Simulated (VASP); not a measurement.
# InP (F-43m) in VASP: notebook

InP is run at these levels: r2SCAN; tasks: elastic constants.

Program: VASP 6.6.1. These are calculated values, not measurements. Logs are shortened: lines on timing, memory, paths and dates and some standing lists are left out, and cuts for length are marked.

### Step 1. The cell of the first run

It takes space group F-43m (No. 216, cubic). The conventional cell has a = 5.743 Å, b = 5.743 Å, c = 5.743 Å, α = 90.00°, β = 90.00°, γ = 90.00°. In (site symmetry -43m) has 4 P at 2.49 Å within 3.3 Å. Within 3.3 Å of P (site symmetry -43m) lie 4 In at 2.49 Å.

### Step 2. Elastic constants, r2SCAN

INCAR

```
PREC     = Accurate       # precision mode
ENCUT    = 550            # plane-wave cutoff, eV
EDIFF    = 1E-8           # SCF threshold, eV
ISMEAR   = 0              # smearing method
SIGMA    = 0.01           # smearing width, eV
LREAL    = F              # projectors in reciprocal space
LASPH    = T              # aspherical terms in the spheres
NELM     = 120            # most SCF steps
ALGO     = Normal         # electronic algorithm
ISIF     = 3              # what is computed and relaxed
LWAVE    = F              # write WAVECAR
LCHARG   = T              # write CHGCAR
METAGGA  = R2SCAN         # meta-GGA
LMIXTAU  = T            
IBRION   = 6              # ionic algorithm
NFREE    = 2            
POTIM    = 0.015          # step
NSW      = 1              # ionic steps
GGA_COMPAT= F
```

KPOINTS

```
Automatic mesh
0
Gamma
  8 8 8
```

POSCAR

```
InP
1.0
    0.0000000000      2.8717395317      2.8717395317
    2.8717395317      0.0000000000      2.8717395317
    2.8717395317      2.8717395317      0.0000000000
In P
1 1
Direct
    0.0000000000      0.0000000000      0.0000000000
    0.7500000000      0.7500000000      0.7500000000
```

Potentials or basis: VASP PAW PBE potentials, release 64 (In_d, P).

Launch:

```sh
cat potpaw_PBE.64/In_d/POTCAR potpaw_PBE.64/P/POTCAR > POTCAR
mpirun -np 1 vasp_std > vasp.out
```

OUTCAR:

```text
PREC = Accurate
   ENCUT = 550
   EDIFF = 1E-8
   ISMEAR = 0
   LREAL = F
   LASPH = T
   NELM = 120
   ISIF = 3
   METAGGA = R2SCAN
   IBRION = 6
   NFREE = 2
   POTIM = 0.015
   NSW = 1

 ion  position               nearest neighbor table
   1  0.000  0.000  0.000-   2 2.49   2 2.49   2 2.49   2 2.49
   2  0.750  0.750  0.750-   1 2.49   1 2.49   1 2.49   1 2.49

  LATTYP: Found a face centered cubic cell.
 ALAT       =     5.7434790634

  Lattice vectors:

 A1 = (   0.0000000000,   2.8717395317,   2.8717395317)
 A2 = (   2.8717395317,   0.0000000000,   2.8717395317)
 A3 = (   2.8717395317,   2.8717395317,   0.0000000000)

Analysis of symmetry for initial positions (statically):
=====================================================================
 Subroutine PRICEL returns:
 Original cell was already a primitive cell.

 Routine SETGRP: Setting up the symmetry group for a
 face centered cubic supercell.

 Subroutine GETGRP returns: Found 24 space group operations
 (whereof 24 operations were pure point group operations)
 out of a pool of 48 trial point group operations.

The static configuration has the point symmetry T_d .

Analysis of symmetry for dynamics (positions and initial velocities):
=====================================================================
 Subroutine PRICEL returns:
 Original cell was already a primitive cell.

 Routine SETGRP: Setting up the symmetry group for a
 face centered cubic supercell.

 Subroutine GETGRP returns: Found 24 space group operations
 (whereof 24 operations were pure point group operations)
 out of a pool of 48 trial point group operations.

The dynamic configuration has the point symmetry T_d .

 Subroutine INISYM returns: Found 24 space group operations
 (whereof 24 operations are pure point group operations),
 and found     1 'primitive' translations

----------------------------------------------------------------------------------------

                                     Primitive cell

  volume of cell :      47.3658

  direct lattice vectors                    reciprocal lattice vectors
     0.000000000  2.871739532  2.871739532    -0.174110498  0.174110498  0.174110498
     2.871739532  0.000000000  2.871739532     0.174110498 -0.174110498  0.174110498
     2.871739532  2.871739532  0.000000000     0.174110498  0.174110498 -0.174110498

  length of vectors
     4.061252993  4.061252993  4.061252993     0.301568229  0.301568229  0.301568229

  position of ions in fractional coordinates (direct lattice)
     0.000000000  0.000000000  0.000000000
     0.750000000  0.750000000  0.750000000

  ion indices of the primitive-cell ions
   primitive index   ion index
                 1           1
                 2           2

----------------------------------------------------------------------------------------

 KPOINTS: Automatic mesh

Automatic generation of k-mesh.
 Grid dimensions read from file:
 generate k-points for:    8    8    8

 Generating k-lattice:

  Cartesian coordinates                     Fractional coordinates (reciprocal lattice)
    -0.021763812  0.021763812  0.021763812     0.125000000  0.000000000  0.000000000
     0.021763812 -0.021763812  0.021763812     0.000000000  0.125000000  0.000000000
     0.021763812  0.021763812 -0.021763812     0.000000000  0.000000000  0.125000000
[... 112 lines left out ...]
  --------------------------------------------------------------------------------------
  -------------------------------------------------------------------------------------
  Total        2.0084959      2.0084959      2.0084959      0.0000000      0.0000000     -0.0000000
  in kB       67.9385685     67.9385685     67.9385685      0.0000000      0.0000000     -0.0000000
  external PRESSURE =      67.9385685 kB  Pullay stress =       0.0000000 kB
[... 89 lines left out ...]
  FREE ENERGIE OF THE ION-ELECTRON SYSTEM (eV)
  ---------------------------------------------------
  free  energy   TOTEN  =       -32.1814812182 eV

  energy  without entropy=      -32.1814812182  energy(sigma->0) =      -32.18148122

[... ionic steps 4 to 14 ...]

--------------------------------------- Ionic step       15  -------------------------------------------

 number of electron      17.9999997 magnetization

------------------------ aborting loop because EDIFF is reached ----------------------------------------
[... 67 lines left out ...]
--------------------------------------- Ionic step       17  -------------------------------------------

 number of electron      17.9999994 magnetization

 Free energy of the ion-electron system (eV)
  ---------------------------------------------------
  ext. energy  EPLUGINS =         0.00000000
  ---------------------------------------------------
  free energy    TOTEN  =       -32.21479880 eV

  energy without entropy =      -32.21479880  energy(sigma->0) =      -32.21479880

 E-fermi :   5.8365     XC(G=0): -10.1712

 val. band max:        5.7351270581   @ k =   0.0000   0.0000   0.0000
 cond. band min:       7.2294929341   @ k =   0.0000   0.0000   0.0000
 fundamental gap:      1.4943658760
 Fermi energy:         5.8365195165

 k-point     1 :       0.0000    0.0000    0.0000
  band No.  band energies     occupation
      1      -9.0895      2.00000
      2      -9.0853      2.00000
      3      -9.0802      2.00000
      4      -8.8692      2.00000
      5      -8.8692      2.00000
      6      -6.7429      2.00000
      7       5.6787      2.00000
      8       5.7079      2.00000
      9       5.7351      2.00000
     10       7.2295      0.00000
     11      10.1226      0.00000
     12      10.1387      0.00000
     13      10.1564      0.00000
[... 354 lines left out ...]
  band No.  band energies     occupation
      1      -9.2740      2.00000
      2      -9.0187      2.00000
      3      -8.9944      2.00000
      4      -8.8771      2.00000
      5      -8.8524      2.00000
      6      -4.3555      2.00000
      7      -0.2494      2.00000
      8       2.7308      2.00000
      9       3.8391      2.00000
     10       9.4337      0.00000
     11      10.1428      0.00000
     12      12.1670      0.00000
     13      13.5892      0.00000

 [... further k-points ...]

------------------------ aborting loop because EDIFF is reached ----------------------------------------

  FORCE on cell =-STRESS in cart. coord.  units (eV):
  Direction    XX          YY          ZZ          XY          YZ          ZX
  --------------------------------------------------------------------------------------
  -------------------------------------------------------------------------------------
  Total        2.0144743      2.0179609      2.0179609      0.0000000     -0.1688980      0.0000000
  in kB       68.1407914     68.2587283     68.2587283      0.0000000     -5.7130759      0.0000000
  external PRESSURE =      68.2194160 kB  Pullay stress =       0.0000000 kB
[... 17 lines left out ...]
  FREE ENERGIE OF THE ION-ELECTRON SYSTEM (eV)
  ---------------------------------------------------
  free  energy   TOTEN  =       -32.2147988010 eV

  energy  without entropy=      -32.2147988010  energy(sigma->0) =      -32.21479880

 INTERNAL STRAIN TENSORS FROM STRAINED CELLS
 ============================================

 INTERNAL STRAIN TENSOR FOR ION    1 for displacements in x,y,z  (eV/Angst):
          X           Y           Z          XY          YZ          ZX
  --------------------------------------------------------------------------------
  x     0.00000    -0.00000    -0.00000     0.00000   -11.25869     0.00000
  y     0.00000     0.00000    -0.00000     0.00000    -0.00000   -11.25819
  z     0.00000     0.00000    -0.00000   -11.25815     0.00000    -0.00000

 INTERNAL STRAIN TENSORS FROM DISPLACED ATOMS
 ============================================

 INTERNAL STRAIN TENSOR FOR ION    1 for displacements in x,y,z  (eV/Angst):
          X           Y           Z          XY          YZ          ZX
  --------------------------------------------------------------------------------
  x    -0.00000    -0.00000    -0.00000     0.00000   -11.26262     0.00000
  y    -0.00000    -0.00000    -0.00000     0.00000     0.00000   -11.26262
  z    -0.00000    -0.00000    -0.00000   -11.26262     0.00000     0.00000

 INTERNAL STRAIN TENSOR FOR ION    2 for displacements in x,y,z  (eV/Angst):
          X           Y           Z          XY          YZ          ZX
  --------------------------------------------------------------------------------
  x    -0.00000     0.00000     0.00000     0.00000    11.26182     0.00000
  y     0.00000    -0.00000     0.00000     0.00000     0.00000    11.26182
  z     0.00000     0.00000    -0.00000    11.26182     0.00000     0.00000

 Eigenvectors and eigenvalues of the dynamical matrix
 ----------------------------------------------------

   1 f  =    9.853658 THz    61.912358 2PiTHz  328.682643 cm-1    40.751436 meV
             X         Y         Z           dx          dy          dz
      0.000000  0.000000  0.000000     0.415555    0.198515   -0.000000
      4.307609  4.307609  4.307609    -0.800943   -0.382618   -0.000000
[... 21 lines left out ...]
   6 f/i=    0.004290 THz     0.026957 2PiTHz    0.143109 cm-1     0.017743 meV
             X         Y         Z           dx          dy          dz
      0.000000  0.000000  0.000000     0.082423   -0.882557    0.046966
      4.307609  4.307609  4.307609     0.042764   -0.457899    0.024367

--------------------------------------------------------------------------------------------------------

 ELASTIC MODULI CONTR FROM IONIC RELAXATION (kBar)
 Direction    XX          YY          ZZ          XY          YZ          ZX
 --------------------------------------------------------------------------------
 XX          -0.0000     -0.0000     -0.0000     -0.0000      0.0000     -0.0000
 YY          -0.0000     -0.0000     -0.0000     -0.0000     -0.0000     -0.0000
 ZZ          -0.0000     -0.0000     -0.0000     -0.0000     -0.0000     -0.0000
 XY          -0.0000     -0.0000     -0.0000   -442.9863      0.0000      0.0000
 YZ           0.0000     -0.0000     -0.0000      0.0000   -442.9863      0.0000
 ZX          -0.0000     -0.0000     -0.0000      0.0000      0.0000   -442.9863
 --------------------------------------------------------------------------------

 TOTAL ELASTIC MODULI (kBar)
 Direction    XX          YY          ZZ          XY          YZ          ZX
 --------------------------------------------------------------------------------
 XX        1186.7747    772.7596    772.7596      0.0000      0.0000      0.0000
 YY         772.7596   1186.7747    772.7596     -0.0000     -0.0000      0.0000
 ZZ         772.7596    772.7596   1186.7747     -0.0000     -0.0000      0.0000
 XY           0.0000     -0.0000     -0.0000    471.9045     -0.0000      0.0000
 YZ           0.0000     -0.0000     -0.0000     -0.0000    471.9045      0.0000
 ZX           0.0000      0.0000      0.0000      0.0000      0.0000    471.9045
 --------------------------------------------------------------------------------
```

Wall time 43 min (1 thread of AMD EPYC 9R45 (Zen 5), shared host); peak memory 0.31 GiB.

Results:

```yaml
Elastic_constants_C11_C12_C44: 125, 84, 47 GPa
Voigt_bulk_modulus: 98 GPa
Highest_phonon_frequency_at_Γ_LO-TO_splitting_left_out: 329 cm⁻¹
```

Phonon frequencies in cm⁻¹ (negative: imaginary):
```
              q point        frequencies
(0.000, 0.000, 0.000)  0 0 0 329 329 329
```

Elastic tensor in Voigt notation (GPa, in the Cartesian axes of the cell as first typed):
```
125  84  84   0   0   0
 84 125  84   0   0   0
 84  84 125   0   0   0
  0   0   0  47   0   0
  0   0   0   0  47   0
  0   0   0   0   0  47
```

Clamped-ion elastic tensor (GPa):
```
125  84  84   0   0   0
 84 125  84   0   0   0
 84  84 125   0   0   0
  0   0   0  91   0   0
  0   0   0   0  91   0
  0   0   0   0   0  91
```

Pressure term: the cell is under a pressure of 6.8 GPa, the mean of the first three numbers on OUTCAR's first "in kB" line. By the convention of its IBRION = 6 tables, VASP leaves the pressure out of the nine constants of the upper-left block (C11, C12, …, C33). The slopes of stress against strain, which give the moduli and decide stability, include it. So 6.8 GPa was added to those nine, and the others, such as C44, are unchanged. That makes C11 125 GPa in place of 119, and the Voigt bulk modulus 98 GPa in place of 91. The table in the OUTCAR excerpt is as VASP printed it.

Caveat: the cell is under stress, which shifts elastic constants; the PAW data sets were made with another functional, which shifts forces and pressure a little; spin-orbit coupling is left out, which moves the levels of the heavy elements.

[end of part 1 of 2]
